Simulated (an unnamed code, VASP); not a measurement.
## Two plane-wave programs on In3GaN2

The input INCAR:

```
ALGO     = Normal         # electronic algorithm
EDIFF    = 1E-6           # SCF threshold, eV
EDIFFG   = -0.04          # ionic threshold
ENCUT    = 600            # plane-wave cutoff, eV
GGA      = PE             # functional
IBRION   = 2              # ionic algorithm
ISIF     = 3              # what is computed and relaxed
ISMEAR   = 0              # smearing method
LASPH    = True           # aspherical terms in the spheres
LCHARG   = False          # write CHGCAR
LREAL    = False          # projectors in reciprocal space
LWAVE    = False          # write WAVECAR
NELM     = 60             # most SCF steps
NSW      = 90             # ionic steps
PREC     = Accurate       # precision mode
SIGMA    = 0.1            # smearing width, eV
```

File KPOINTS:

```
k-points
0
Gamma
  4 4 4
```

POSCAR

```
In3GaN2
1.0
    4.6748468600      0.0000000000      0.0000000000
    0.0000000000      4.6748468600      0.0000000000
    0.0000000000      0.0000000000      6.1031761600
In Ga N
3 1 2
Direct
    0.0000000000      0.5000000000      0.5000000000
    0.5000000000      0.0000000000      0.5000000000
    0.5000000000      0.5000000000      0.5000000000
    0.5000000000      0.5000000000      0.0000000000
    0.5000000000      0.5000000000      0.7625267700
    0.5000000000      0.5000000000      0.2374732300
```

Input for the unnamed code:

```yaml
crystal:
  lattice:
    - [4.67484686, 0.0, 0.0]
    - [0.0, 4.67484686, 0.0]
    - [0.0, 0.0, 6.10317616]
  atoms:
    - { symbol: In, position: [0.0, 0.5, 0.5] }
    - { symbol: In, position: [0.5, 0.0, 0.5] }
    - { symbol: In, position: [0.5, 0.5, 0.5] }
    - { symbol: Ga, position: [0.5, 0.5, 0.0] }
    - { symbol: "N", position: [0.5, 0.5, 0.76252677] }
    - { symbol: "N", position: [0.5, 0.5, 0.23747323] }
basis:
  ecutwfc: 420
kpoints:
  mp_grid: { grid: [4, 4, 4] }
hamiltonian:
  xc: pbe
scf:
  occupations: { method: gaussian, width: 0.1 }
  lower_state_search: "off"
output:
  forces: true
  stress: true
  eigenvalues: true
relax:
  adjacent_minimum: "off"
  f_tol: 0.04
  max_steps: 70
  cell: { stress_tol: 0.4 }
```

Alike in both runs: task relaxation of cell and atoms; functional PBE; k mesh 4 × 4 × 4; occupations gaussian, width 0.1 eV; no spin polarisation.

```csv
,VASP,unnamed code
version,VASP 6.6.1,unnamed code
potentials or method,"VASP PAW PBE potentials, release 64 (In_d, Ga_d, N), cutoff 600 eV","scalar-relativistic, plane waves, PAW"
valence electrons in the cell,62,62
```

|  | VASP | unnamed code | unnamed code less VASP |
| --- | --- | --- | --- |
| gap on the k mesh at the Fermi level, each at its own relaxed structure (eV) | none | none | - |
| relaxed volume (Å³/atom) | 42.24 | 44.01 | +1.771 |
| relaxed cell length with the largest relative difference (Å) | 5.795 | 5.900 | +0.1058 |

A gap of «none» marks a metal or a gap that the smearing closes.

Noted on VASP's run: the volume moved by over 15 %.

Cost of the runs:

|  | unnamed code | VASP |
| --- | --- | --- |
| wall time | 120 s | not given |
| run on | 1 thread | 1 core |
| processor | Arm Neoverse V1 | Intel Xeon Platinum 8488C (Sapphire Rapids) |
| launch command | `dft run input.yaml --threads 1 --pin off --max-ram 2560MiB --backend cpu --events-out ev --progress --plain --runs-dir out` | `mpirun -np 1 vasp_std > vasp.out` |

Each run was timed once on a shared host, so it is rough. The unnamed code's time covers its whole relaxation, of 14 steps. The unnamed code was a development build. These times show the scale of the cost.
